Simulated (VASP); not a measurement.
# C2N (Pn-3m) in VASP: notebook

The runs below take C2N through single point, relaxation of cell and atoms, with PBE.

Everything below comes from runs of VASP 6.6.1. Logs are shortened: lines on timing, memory, paths and dates and some standing lists are left out, and cuts for length are marked.

## 1. The cell of the first run

It takes space group Pn-3m (No. 224, cubic). Conventional cell: a = 3.421 Å, b = 3.421 Å, c = 3.421 Å, α = 90.00°, β = 90.00°, γ = 90.00°. Within 2.0 Å of C (site symmetry -3m) lie 2 N at 1.48 Å. N (site symmetry -43m) has 4 C at 1.48 Å within 2.0 Å.

The cell was generated, and may not be a known phase.

## 2. Single point, PBE

INCAR reads:

```
  PREC = Accurate
  ENCUT = 600
  EDIFF = 1E-6
  ISMEAR = 0
  SIGMA = 0.1
  LREAL = F
  LASPH = T
  NELM = 120
  ALGO = Normal
  ISIF = 2
  LWAVE = F
  LCHARG = F
  GGA = PE
  NBANDS = 22
  GGA_COMPAT = F
```

KPOINTS reads:

```
Automatic mesh
0
Gamma
  12 12 12
```

POSCAR reads:

```
C2N
1.0
    3.4207269565      0.0000000000      0.0000000000
    0.0000000000      3.4207269565      0.0000000000
    0.0000000000      0.0000000000      3.4207269565
C N
4 2
Direct
    0.2500000000      0.2500000000      0.2500000000
    0.7500000000      0.7500000000      0.2500000000
    0.2500000000      0.7500000000      0.7500000000
    0.7500000000      0.2500000000      0.7500000000
    0.0000000000      0.0000000000      0.0000000000
    0.5000000000      0.5000000000      0.5000000000
```

Potentials or basis: VASP PAW PBE potentials, release 64 (C, N).

On the command line:

```console
$ cat potpaw_PBE.64/C/POTCAR potpaw_PBE.64/N/POTCAR > POTCAR
$ mpirun -np 1 vasp_std > vasp.out
```

OUTCAR:

```text
PREC = Accurate
   ENCUT = 600
   EDIFF = 1E-6
   ISMEAR = 0
   LREAL = F
   LASPH = T
   NELM = 120
   ISIF = 2
   GGA = PE

 ion  position               nearest neighbor table
   1  0.250  0.250  0.250-   5 1.48   6 1.48
   2  0.750  0.750  0.250-   5 1.48   6 1.48
   3  0.250  0.750  0.750-   5 1.48   6 1.48
   4  0.750  0.250  0.750-   5 1.48   6 1.48
   5  0.000  0.000  0.000-   1 1.48   2 1.48   3 1.48   4 1.48
   6  0.500  0.500  0.500-   1 1.48   2 1.48   3 1.48   4 1.48

  LATTYP: Found a simple cubic cell.
 ALAT       =     3.4207269565

  Lattice vectors:

 A1 = (   3.4207269565,   0.0000000000,   0.0000000000)
 A2 = (   0.0000000000,   3.4207269565,   0.0000000000)
 A3 = (   0.0000000000,   0.0000000000,   3.4207269565)

Analysis of symmetry for initial positions (statically):
=====================================================================
 Subroutine PRICEL returns:
 Original cell was already a primitive cell.

 Routine SETGRP: Setting up the symmetry group for a
 simple cubic supercell.

 Subroutine GETGRP returns: Found 48 space group operations
 (whereof 24 operations were pure point group operations)
 out of a pool of 48 trial point group operations.

The static configuration has the point symmetry T_d .
 The point group associated with its full space group is O_h .

Analysis of symmetry for dynamics (positions and initial velocities):
=====================================================================
 Subroutine PRICEL returns:
 Original cell was already a primitive cell.

 Routine SETGRP: Setting up the symmetry group for a
 simple cubic supercell.

 Subroutine GETGRP returns: Found 48 space group operations
 (whereof 24 operations were pure point group operations)
 out of a pool of 48 trial point group operations.

The dynamic configuration has the point symmetry T_d .
 The point group associated with its full space group is O_h .

 Subroutine INISYM returns: Found 48 space group operations
 (whereof 24 operations are pure point group operations),
 and found     1 'primitive' translations

----------------------------------------------------------------------------------------

                                     Primitive cell

  volume of cell :      40.0272

  direct lattice vectors                    reciprocal lattice vectors
     3.420726956  0.000000000  0.000000000     0.292335522  0.000000000  0.000000000
     0.000000000  3.420726956  0.000000000     0.000000000  0.292335522  0.000000000
     0.000000000  0.000000000  3.420726956     0.000000000  0.000000000  0.292335522

  length of vectors
     3.420726956  3.420726956  3.420726956     0.292335522  0.292335522  0.292335522

  position of ions in fractional coordinates (direct lattice)
     0.250000000  0.250000000  0.250000000
     0.750000000  0.750000000  0.250000000
     0.250000000  0.750000000  0.750000000
     0.750000000  0.250000000  0.750000000
     0.000000000  0.000000000  0.000000000
     0.500000000  0.500000000  0.500000000

  ion indices of the primitive-cell ions
   primitive index   ion index
                 1           1
                 2           2
                 3           3
                 4           4
                 5           5
                 6           6

----------------------------------------------------------------------------------------

 KPOINTS: Automatic mesh

Automatic generation of k-mesh.
 Grid dimensions read from file:
 generate k-points for:   12   12   12

 Generating k-lattice:

  Cartesian coordinates                     Fractional coordinates (reciprocal lattice)
     0.024361293  0.000000000  0.000000000     0.083333333  0.000000000  0.000000000
     0.000000000  0.024361293  0.000000000     0.000000000  0.083333333  0.000000000
     0.000000000  0.000000000  0.024361293     0.000000000  0.000000000  0.083333333

  Length of vectors
     0.024361293  0.024361293  0.024361293

  Shift w.r.t. Gamma in fractional coordinates (k-lattice)
     0.000000000  0.000000000  0.000000000

 Subroutine IBZKPT returns following result:
 ===========================================

 Found     84 irreducible k-points:

 Following reciprocal coordinates:
            Coordinates               Weight
  0.000000  0.000000  0.000000      1.000000
  0.083333  0.000000  0.000000      6.000000
  0.166667  0.000000  0.000000      6.000000
  0.250000  0.000000  0.000000      6.000000
  0.333333  0.000000  0.000000      6.000000
  0.416667  0.000000  0.000000      6.000000
[... 16 lines left out ...]
  0.333333  0.333333  0.000000     12.000000
  0.416667  0.333333  0.000000     24.000000
 [... further k-points ...]
   k-points           NKPTS =     84   k-points in BZ     NKDIM =     84   number of bands    NBANDS=     22
   number of dos      NEDOS =    301   number of ions     NIONS =      6
   total plane-waves  NPLWV =  21952
   dimension x,y,z NGX =    28 NGY =   28 NGZ =   28
   dimension x,y,z NGXF=    56 NGYF=   56 NGZF=   56
   ions per type =               4   2
   NGX,Y,Z   is equivalent  to a cutoff of  13.61, 13.61, 13.61 a.u.
   NGXF,Y,Z  is equivalent  to a cutoff of  27.22, 27.22, 27.22 a.u.
 SYSTEM =  unknown system
   PREC   = accura    normal or accurate (medium, high low for compatibility)
   ISTART =      0    job   : 0-new  1-cont  2-samecut
   ICHARG =      2    charge: 1-file 2-atom 10-const
   ISPIN  =      1    spin polarized calculation?
   LNONCOLLINEAR =      F non collinear calculations
   LSORBIT =      F    spin-orbit coupling
   LASPH  =      T    aspherical Exc in radial PAW
   ENCUT  =  600.0 eV  44.10 Ry    6.64 a.u.   6.83  6.83  6.83*2*pi/ulx,y,z
   NELM   =    120;   NELMIN=  2; NELMDL= -5     # of ELM steps
   EDIFF  = 0.1E-05   stopping-criterion for ELM
   LREAL  =      F    real-space projection
   EDIFFG = 0.1E-04   stopping-criterion for IOM
   NSW    =      0    number of steps for IOM
   IBRION =     -1    ionic relax: 0-MD 1-quasi-New 2-CG
   NFREE  =      0    steps in history (QN), initial steepest desc. (CG)
   ISIF   =      2    stress and relaxation
   ISYM   =      2    0-nonsym 1-usesym 2-fastsym
   POTIM  = 0.5000    time-step for ionic-motion
   TEBEG  =    0.0;   TEEND  =   0.0 temperature during run
   PSTRESS=    0.0 pullay stress
   NELECT =      26.0000    total number of electrons
[... 13 lines left out ...]
   GGA     = PE    functional components
   LHFCALC =     F    Hartree Fock is set to
   AEXX    =    0.0000 exact exchange contribution
   IVDW    =     0    specifies the selected vdW correction
   LEPSILON=     F    determine dielectric tensor
   LRPA    =     F    only Hartree local field effects (RPA)
 non-spin polarized calculation
 Gauss-broadening in eV      SIGMA  =   0.10
  energy-cutoff  :      600.00
  volume of cell :       40.03
 maximum number of plane-waves:      1357
 NGX is ok and might be reduce to    28

 number of electron      26.0000000 magnetization

 Free energy of the ion-electron system (eV)
  ---------------------------------------------------
  ext. energy  EPLUGINS =         0.00000000
  ---------------------------------------------------
  free energy    TOTEN  =       -34.04049006 eV

  energy without entropy =      -34.02633854  energy(sigma->0) =      -34.03341430

 E-fermi :   8.7038     XC(G=0): -12.7870

 val. band max:        8.6943730734   @ k =   0.3333   0.1667   0.0000
 cond. band min:       8.7068832024   @ k =   0.4167   0.3333   0.0833
 fundamental gap:      0.0125101290
 Fermi energy:         8.7038023743

 k-point     1 :       0.0000    0.0000    0.0000
  band No.  band energies     occupation
      1     -15.1818      2.00000
      2     -12.1397      2.00000
      3      -4.3685      2.00000
      4      -4.3685      2.00000
      5      -4.3685      2.00000
      6      -1.6057      2.00000
[... 14 lines left out ...]
     21      20.2169      0.00000
     22      20.2169      0.00000

 k-point     2 :       0.0833    0.0000    0.0000
  band No.  band energies     occupation
      1     -15.1313      2.00000
      2     -12.1784      2.00000
      3      -4.4852      2.00000
      4      -4.3374      2.00000
      5      -4.3374      2.00000
      6      -1.7978      2.00000
[... 14 lines left out ...]
     21      19.8964      0.00000
     22      20.3635      0.00000

 k-point     3 :       0.1667    0.0000    0.0000
  band No.  band energies     occupation
      1     -14.9820      2.00000
      2     -12.2995      2.00000
      3      -4.7447      2.00000
      4      -4.2480      2.00000
      5      -4.2480      2.00000
      6      -2.2919      2.00000
[... 14 lines left out ...]
     21      19.3530      0.00000
     22      20.6379      0.00000

 k-point     4 :       0.2500    0.0000    0.0000
  band No.  band energies     occupation
      1     -14.7406      2.00000
      2     -12.5128      2.00000
      3      -4.9799      2.00000
      4      -4.1140      2.00000
      5      -4.1140      2.00000
      6      -2.9313      2.00000
[... 14 lines left out ...]
     21      18.9613      0.00000
     22      20.7154      0.00000

 k-point     5 :       0.3333    0.0000    0.0000
  band No.  band energies     occupation
      1     -14.4188      2.00000
      2     -12.8184      2.00000
      3      -5.0685      2.00000
      4      -3.9612      2.00000
      5      -3.9612      2.00000
      6      -3.5898      2.00000
[... 14 lines left out ...]
     21      18.8622      0.00000
     22      20.5225      0.00000

 k-point     6 :       0.4167    0.0000    0.0000
  band No.  band energies     occupation
      1     -14.0353      2.00000
      2     -13.1979      2.00000
      3      -4.9601      2.00000
      4      -4.1841      2.00000
      5      -3.8322      2.00000
      6      -3.8322      2.00000
[... 14 lines left out ...]
     21      19.0905      0.00000
     22      20.2243      0.00000

 k-point     7 :       0.5000    0.0000    0.0000
  band No.  band energies     occupation
      1     -13.6168      2.00000
      2     -13.6168      2.00000
      3      -4.6554      2.00000
      4      -4.6554      2.00000
      5      -3.7799      2.00000
      6      -3.7799      2.00000
[... 324 lines left out ...]
      6      -3.2976      2.00000
[... 14 lines left out ...]
     21      18.9439      0.00000
     22      20.3906      0.00000

 k-point    21 :       0.4167    0.2500    0.0000
  band No.  band energies     occupation
      1     -13.7241      2.00000
      2     -13.0737      2.00000
      3      -6.1369      2.00000
      4      -5.6001      2.00000
      5      -3.1728      2.00000
      6      -3.1264      2.00000
[... 14 lines left out ...]
     21      19.2380      0.00000
     22      20.2793      0.00000

 k-point    22 :       0.5000    0.2500    0.0000
  band No.  band energies     occupation
      1     -13.3847      2.00000
      2     -13.3847      2.00000
      3      -5.9565      2.00000
      4      -5.9565      2.00000
      5      -3.0874      2.00000
      6      -3.0874      2.00000
[... 14 lines left out ...]
     21      19.7589      0.00000
     22      19.7589      0.00000

 k-point    23 :       0.3333    0.3333    0.0000
  band No.  band energies     occupation
      1     -13.8012      2.00000
      2     -12.8945      2.00000
      3      -6.4204      2.00000
      4      -5.6697      2.00000
      5      -3.1456      2.00000
      6      -3.0557      2.00000
[... 14 lines left out ...]
     21      19.1205      0.00000
     22      20.5360      0.00000

 k-point    24 :       0.4167    0.3333    0.0000
  band No.  band energies     occupation
      1     -13.5232      2.00000
      2     -13.0376      2.00000
      3      -6.5374      2.00000
      4      -6.1279      2.00000
      5      -2.9937      2.00000
      6      -2.9057      2.00000
[... 14 lines left out ...]
     21      19.5112      0.00000
     22      20.5174      0.00000

 [... further k-points ...]
[... 5 lines left out ...]
  --------------------------------------------------------------------------------------
  -------------------------------------------------------------------------------------
  Total       -0.0608759     -0.0608759     -0.0608759      0.0000000     -0.0000000      0.0000000
  in kB       -2.4366943     -2.4366943     -2.4366943      0.0000000     -0.0000000      0.0000000
  external PRESSURE =      -2.4366943 kB  Pullay stress =       0.0000000 kB

 VOLUME and BASIS-vectors are now :
 -----------------------------------------------------------------------------
  energy-cutoff  :      600.00
  volume of cell :       40.03
      direct lattice vectors                 reciprocal lattice vectors
     3.420726956  0.000000000  0.000000000     0.292335522  0.000000000  0.000000000
     0.000000000  3.420726956  0.000000000     0.000000000  0.292335522  0.000000000
     0.000000000  0.000000000  3.420726956     0.000000000  0.000000000  0.292335522

 POSITION                                       TOTAL-FORCE (eV/Angst)
 -----------------------------------------------------------------------------------
      0.85518      0.85518      0.85518         0.000000     -0.000000     -0.000000
      2.56555      2.56555      0.85518         0.000000     -0.000000      0.000000
      0.85518      2.56555      2.56555         0.000000      0.000000     -0.000000
      2.56555      0.85518      2.56555        -0.000000     -0.000000     -0.000000
      0.00000      0.00000      0.00000         0.000000     -0.000000      0.000000
      1.71036      1.71036      1.71036        -0.000000      0.000000     -0.000000
 -----------------------------------------------------------------------------------
    total drift:                                0.000000      0.000000      0.000000

  FREE ENERGIE OF THE ION-ELECTRON SYSTEM (eV)
  ---------------------------------------------------
  free  energy   TOTEN  =       -34.0404900568 eV

  energy  without entropy=      -34.0263385440  energy(sigma->0) =      -34.03341430
```

It took 85 s on 1 thread of Intel Xeon (Emerald Rapids), shared host; peak memory 0.2 GiB.

Results:

```yaml
Free_energy: -34.0405 eV
Pressure: -0.2 GPa
Band_gap_on_the_k_mesh: zero (bands 13 and 14 overlap by 2.64 eV)
```

## 3. Relaxation of cell and atoms, PBE

This run uses another cell than the first one, of 6.60 Å³/atom.

INCAR reads:

```
SYSTEM = C2N
PREC     = Accurate       ! precision mode
ENCUT    = 600            ! plane-wave cutoff, eV
EDIFF    = 1E-7           ! SCF threshold, eV
ISMEAR   = 0              ! smearing method
SIGMA    = 0.1            ! smearing width, eV
LREAL    = .False.        ! projectors in reciprocal space
LASPH    = .True.         ! aspherical terms in the spheres
NELM     = 120            ! most SCF steps
ALGO     = Normal         ! electronic algorithm
ISIF     = 3              ! what is computed and relaxed
LWAVE    = .False.        ! write WAVECAR
LCHARG   = .False.        ! write CHGCAR
GGA      = PE             ! functional
IBRION   = 2              ! ionic algorithm
NSW      = 90             ! ionic steps
EDIFFG   = -0.04          ! ionic threshold
GGA_COMPAT= .False.      
NELMIN   = 4
```

KPOINTS reads:

```
regular mesh
0
Gamma
  6 6 6
  0 0 0
```

POSCAR, as its differences from that of step 2:

```diff
@@ -2,5 +2,5 @@
 1.0
-    3.4207269565      0.0000000000      0.0000000000
-    0.0000000000      3.4207269565      0.0000000000
-    0.0000000000      0.0000000000      3.4207269565
+    3.4082373456      0.0000000000      0.0000000000
+    0.0000000000      3.4082373456      0.0000000000
+    0.0000000000      0.0000000000      3.4082373456
 C N
```

Potentials or basis: VASP PAW PBE potentials, release 64 (C, N).

On the command line:

```console
$ cat potpaw_PBE.64/C/POTCAR potpaw_PBE.64/N/POTCAR > POTCAR
$ mpirun -np 1 vasp_std > vasp.out
```

Run time: 25 s. Hardware: 1 thread of Intel Xeon 8481C, shared host; peak memory 0.15 GiB.

The run converged. Its results:

| Item | Value |
| --- | --- |
| Free energy | -33.9652 eV |
| Relaxed volume | 6.66 Å³/atom |
| Relaxed cell | a = 3.418 Å, b = 3.418 Å, c = 3.418 Å, α = 90.00°, β = 90.00°, γ = 90.00° |
| Space group after relaxing (to 0.1 Å) | Pn-3m (No. 224) |
| Energy gained by relaxing | 0.2 meV/atom |
| Ionic steps | 2 |
| Pressure after relaxing | -0.6 GPa |
| Band gap on the k mesh | zero (bands 13 and 14 overlap by 2.63 eV) |

The path:
```csv
step,energy change (eV),largest force (eV/Å),pressure (GPa),volume (Å³)
1,0.0000,0.0000,1.50,39.59
2,-0.0010,0.0000,-0.60,39.95
```

Final structure:
```
C N
1.0
     3.41843    0.00000    0.00000
     0.00000    3.41843    0.00000
     0.00000    0.00000    3.41843
C N
4 2
Direct
  0.25000 0.25000 0.25000
  0.75000 0.75000 0.25000
  0.25000 0.75000 0.75000
  0.75000 0.25000 0.75000
  0.00000 0.00000 0.00000
  0.50000 0.50000 0.50000
```

Levels at points of the mesh, in eV from the Fermi level:
```csv
k point,band 10,band 11,band 12,band 13,band 14,band 15,band 16,band 17
"(0.00, 0.00, 0.00)",-6.57,-3.86,0.47,0.47,0.47,3.39,3.39,3.39
"(0.50, 0.00, 0.00)",-4.00,-1.19,-1.19,-0.47,-0.47,0.23,0.23,1.51
"(0.50, 0.50, 0.00)",-4.87,-2.99,-2.99,0.79,0.79,2.82,2.82,3.09
"(0.50, 0.50, 0.50)",-2.97,-2.97,1.87,1.87,1.87,2.66,2.66,3.33
```

## 4. Single point, PBE, collinear spin, ferromagnetic start

This run uses another cell than the first one, of 13.12 Å³/atom.

INCAR reads:

```
PREC = Accurate
ENCUT = 600
EDIFF = 1E-6
ISMEAR = 0
SIGMA = 0.1
LREAL = F
LASPH = T
NELM = 200
ALGO = Normal
ISIF = 2
LWAVE = F
LCHARG = F
ISPIN = 2
MAGMOM = 1 1 1 1 1 1
LORBIT = 11
GGA = PE
NBANDS = 26
GGA_COMPAT = F
```

KPOINTS reads:

```
regular mesh
0
Gamma
  4 4 4
```

POSCAR, as its differences from that of step 3:

```diff
@@ -2,5 +2,5 @@
 1.0
-    3.4082373456      0.0000000000      0.0000000000
-    0.0000000000      3.4082373456      0.0000000000
-    0.0000000000      0.0000000000      3.4082373456
+    4.2856707400      0.0000000000      0.0000000000
+    0.0000000000      4.2856707400      0.0000000000
+    0.0000000000      0.0000000000      4.2856707400
 C N
```

On the command line:

```console
$ cat potpaw_PBE.64/C/POTCAR potpaw_PBE.64/N/POTCAR > POTCAR
$ mpirun -np 1 vasp_std > vasp.out
```

Run time: 1.8 min. Hardware: 1 thread of Intel Xeon 8481C, shared host; peak memory 0.24 GiB.

The run converged. Its results:

| Item | Value |
| --- | --- |
| Free energy | -27.7458 eV |
| Pressure | -25.8 GPa |
| Band gap on the k mesh | zero (filled and empty bands overlap) |
| Net moment | 0.00 μB per cell |
| Valence electrons inside the program's atomic spheres | C 1.98; N 3.37 |

Levels at points of the mesh, in eV from the Fermi level:
Spin up:
```
           k point  band 8  band 9  band 10  band 11  band 12  band 13  band 14  band 15  band 16  band 17
(0.00, 0.00, 0.00)   -5.06   -5.06    -2.23    -2.23     0.87     0.87     0.87     0.90     0.90     0.90
(0.50, 0.00, 0.00)   -5.18   -1.27    -1.27    -0.94    -0.94    -0.38    -0.38     0.08     0.08     0.96
(0.50, 0.50, 0.00)   -5.01   -2.67    -2.67    -1.66    -1.66     1.08     1.08     1.26     1.26     1.89
(0.50, 0.50, 0.50)   -5.99   -3.62    -0.77    -0.77    -0.77     0.85     0.85     0.85     1.83     1.83
```
Spin down:
```tsv
k point	band 8	band 9	band 10	band 11	band 12	band 13	band 14	band 15	band 16	band 17
(0.00, 0.00, 0.00)	-5.06	-5.06	-2.23	-2.23	0.87	0.87	0.87	0.90	0.90	0.90
(0.50, 0.00, 0.00)	-5.18	-1.27	-1.27	-0.94	-0.94	-0.38	-0.38	0.08	0.08	0.96
(0.50, 0.50, 0.00)	-5.01	-2.67	-2.67	-1.66	-1.66	1.08	1.08	1.26	1.26	1.89
(0.50, 0.50, 0.50)	-5.99	-3.62	-0.76	-0.76	-0.76	0.85	0.85	0.85	1.83	1.83
```

Caveat: the k points lie up to 0.37 Å⁻¹ apart, too coarse for converged energies and pressures of a metal.

## 5. Overview

| task | spin | cell | k mesh | gap on the mesh (eV) | pressure (GPa) |
| --- | --- | --- | --- | --- | --- |
| single point | off | a = 3.421 Å, 6 atoms | 12 × 12 × 12 | none | -0.2 |
| relaxation of cell and atoms | off | relaxed from a = 3.408 Å, 6 atoms | 6 × 6 × 6 | none | -0.6 |
| single point | collinear, ferromagnetic start | a = 4.286 Å, 6 atoms | 4 × 4 × 4 | none | -25.8 |

Alike in all rows: level PBE; potentials or basis VASP PAW PBE potentials, release 64 (C, N); cutoff (eV) 600; smearing gaussian 0.1 eV.

Caveats: some runs use coarse meshes.

Absolute energies hang on the potentials; compare differences alone.

The gap in the log of VASP goes by the Fermi energy; the results here count the filled bands.